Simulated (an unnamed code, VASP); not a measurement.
## PbS in VASP and in the unnamed code

POSCAR

```
PbS
1.0
    0.0000000000      3.0047775019      3.0047775019
    3.0047775019      0.0000000000      3.0047775019
    3.0047775019      3.0047775019      0.0000000000
Pb S
1 1
Direct
    0.0000000000      0.0000000000      0.0000000000
    0.5000000000      0.5000000000      0.5000000000
```

INCAR.step1

```
ALGO = Normal
EDIFF = 1E-5
ENCUT = 520
GGA = PE
ISIF = 2
ISMEAR = -1
LASPH = True
LCHARG = False
LREAL = False
LWAVE = True
NBANDS = 17
NELM = 60
PREC = Accurate
SIGMA = 0.05
```

INCAR.step2

```
AEXX = 0.2
AGGAC = 0.81
AGGAX = 0.72
ALDAC = 0.19
ALGO = Normal
EDIFF = 1E-6
ENCUT = 520
GGA = B3
ISIF = 2
ISMEAR = -1
ISTART = 1
LASPH = True
LCHARG = False
LHFCALC = True
LREAL = False
LWAVE = False
NBANDS = 17
NELM = 60
PREC = Accurate
PRECFOCK = Normal
SIGMA = 0.05
```

File KPOINTS:

```
k-points
0
Gamma
  4 4 4
```

Contents of input.yaml:

```yaml
crystal:
  lattice:
    - [0.0, 3.0047775019, 3.0047775019]
    - [3.0047775019, 0.0, 3.0047775019]
    - [3.0047775019, 3.0047775019, 0.0]
  atoms:
    - { symbol: Pb, position: [0.0, 0.0, 0.0] }
    - { symbol: S, position: [0.5, 0.5, 0.5] }
hamiltonian:
  xc: b3lyp
  pseudopotentials: { kind: paw }
kpoints:
  mp_grid: { grid: [4, 4, 4] }
scf:
  occupations: { method: fermi_dirac, width: 0.05 }
output:
  forces: true
  stress: true
  eigenvalues: true
  write_density: true
  write_potential: true
  elf: true
  volumetric_format: npy
```

Alike in both runs: task single point; functional B3LYP; k mesh 4 × 4 × 4; occupations fermi-dirac, width 0.05 eV; no spin polarisation.

|  | VASP | unnamed code |
| --- | --- | --- |
| version | VASP 6.6.1 | unnamed code |
| potentials or method | VASP PAW PBE potentials, release 64 (Pb_d, S) | unnamed-code PAW |
| plane-wave cutoff (eV) | 520 | 420 |
| valence electrons in the cell | 20 | 20 |

The unnamed code gave:

```
gap on the k mesh at the Fermi level (eV) : 1.49
least direct gap on the mesh (eV)         : 1.49
pressure (GPa)                            : 2.0
```

Task: Estimate VASP's values.

Result: gap on the k mesh at the Fermi level (eV): 1.52; least direct gap on the mesh (eV): 1.52; pressure (GPa): 1.9.

VASP's potentials were made for PBE, not for B3LYP. The functional is the same, so the differences come from potentials, cutoffs and numerics.

The k mesh is coarse, so the values compare programs but aren't converged. Neither program's run includes spin-orbit coupling.

Cost of the runs:

|  | VASP | unnamed code |
| --- | --- | --- |
| wall time | not given | 9.1 s |
| run on | 1 core | 2 threads |
| processor | Intel Xeon Platinum 8375C (Ice Lake) | Arm Neoverse V1 |
| launch command | `mpirun -np 1 vasp_std > vasp.out` | `dft run input.yaml --threads 2 --pin off --max-ram 5632MiB --backend cpu --events-out ev --progress --plain --runs-dir out` |

Each time is that of a single run on a shared host, so it is rough. A run may also have computed things that aren't shown. The unnamed code was a development build. These times show the scale of the cost.
